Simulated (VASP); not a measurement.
H2Os:

```
H Os
1.0
     2.73942    0.00000    0.00000
     0.00000    2.73942    0.00000
     0.00000    0.00000    3.98509
H Os
2 1
Direct
  0.50000 0.50000 0.29576
  0.50000 0.50000 0.70424
  0.50000 0.50000 0.00000
```

The cell was generated, and may not be a known phase.

* Program: VASP 6.6.1
* Task: relaxation of cell and atoms
* Functional: PBE
* Potentials or basis: VASP PAW PBE potentials, release 64 (H, Os)
* Cutoff: 600 eV
* k mesh: 6 × 6 × 4
* Occupations: gaussian, width 0.1 eV
* Spin: no spin polarisation

At the start: pressure 84.4 GPa; volume 9.97 Å³/atom.

Question: How do energy, volume and symmetry change on relaxing?

Answer: Over 35 steps the energy falls by 3379.0 meV/atom and the volume is 9.51 Å³/atom (-4.6 %); space group P4/mmm (No. 123, to 0.1 Å) before and after.

The path:
| step | energy change (eV) | largest force (eV/Å) | pressure (GPa) | volume (Å³) |
| --- | --- | --- | --- | --- |
| 1 | 0.0000 | 24.8964 | 84.37 | 29.91 |
| 2 | -6.6619 | 3.3345 | -17.50 | 48.85 |
| 3 | -8.2516 | 3.7976 | -16.36 | 46.82 |
| 4 | -9.1720 | 1.5407 | -13.21 | 45.13 |
| 5 | -9.0644 | 3.7087 | -8.61 | 44.23 |
| 6 | -9.2153 | 0.5337 | -12.18 | 44.85 |
| 7 | -9.2058 | 0.8198 | -10.94 | 44.60 |
| 8 | -9.5078 | 0.0024 | 2.44 | 38.13 |
| 9 | -9.5196 | 0.1061 | -0.44 | 39.02 |
| 10 | -9.5195 | 0.1190 | -0.74 | 39.13 |
| 11 | -9.5244 | 0.0236 | -0.94 | 38.86 |
| 12 | -9.5373 | 0.2118 | -1.47 | 38.06 |
| 13 | -9.5606 | 0.4663 | -2.38 | 36.45 |
| 14 | -9.6694 | 0.0524 | -3.26 | 33.19 |
| 15 | -9.9259 | 1.0099 | 13.97 | 26.50 |
| 16 | -9.7938 | 1.4064 | -1.07 | 31.13 |
| 17 | -9.9952 | 1.8115 | 2.46 | 28.83 |
| 18 | -10.0145 | 1.7695 | 6.84 | 27.67 |
| 19 | -10.0152 | 1.7517 | 6.93 | 27.65 |
| 20 | -10.0167 | 1.6978 | 7.19 | 27.58 |
| 21 | -10.0180 | 1.5880 | 7.75 | 27.46 |
| 22 | -10.0196 | 1.5742 | 7.73 | 27.47 |
| 23 | -10.0246 | 1.5323 | 7.45 | 27.49 |
| 24 | -10.0341 | 1.4506 | 7.05 | 27.55 |
| 25 | -10.0516 | 1.2963 | 6.28 | 27.65 |
| 26 | -10.0808 | 1.0163 | 4.80 | 27.86 |
| 27 | -10.1187 | 0.5619 | 2.04 | 28.28 |
| 28 | -10.1285 | 0.0136 | -2.69 | 29.13 |
| 29 | -10.1336 | 0.1407 | -1.17 | 28.83 |
| 30 | -10.1337 | 0.1654 | -0.90 | 28.79 |
| 31 | -10.1344 | 0.1529 | -0.79 | 28.76 |
| 32 | -10.1359 | 0.1147 | -0.33 | 28.67 |
| 33 | -10.1368 | 0.0334 | 0.63 | 28.47 |
| 34 | -10.1368 | 0.0509 | 0.42 | 28.51 |
| 35 | -10.1370 | 0.0340 | 0.26 | 28.54 |

Final structure:
```xyz
3
Lattice="2.4841 0.0000 0.0000 0.0000 2.4841 0.0000 0.0000 0.0000 4.6256" Properties=species:S:1:pos:R:3 pbc="T T T"
H     1.2420    1.2420    2.7938
H     1.2420    1.2420    1.8318
Os    1.2420    1.2420    0.0000
```

Caveat: the k points lie up to 0.42 Å⁻¹ apart in the final cell, too coarse for converged energies and pressures of a metal; a cell axis changed by over 15 % at a fixed basis, so the end point is rough.

The PBE cell relaxation behind this (3 atoms in its input) took 3.7 min of wall time on one MPI rank of AMD EPYC (Zen 3). Launch command: `mpirun -np 1 vasp_std > vasp.out`. The host was shared with other jobs.
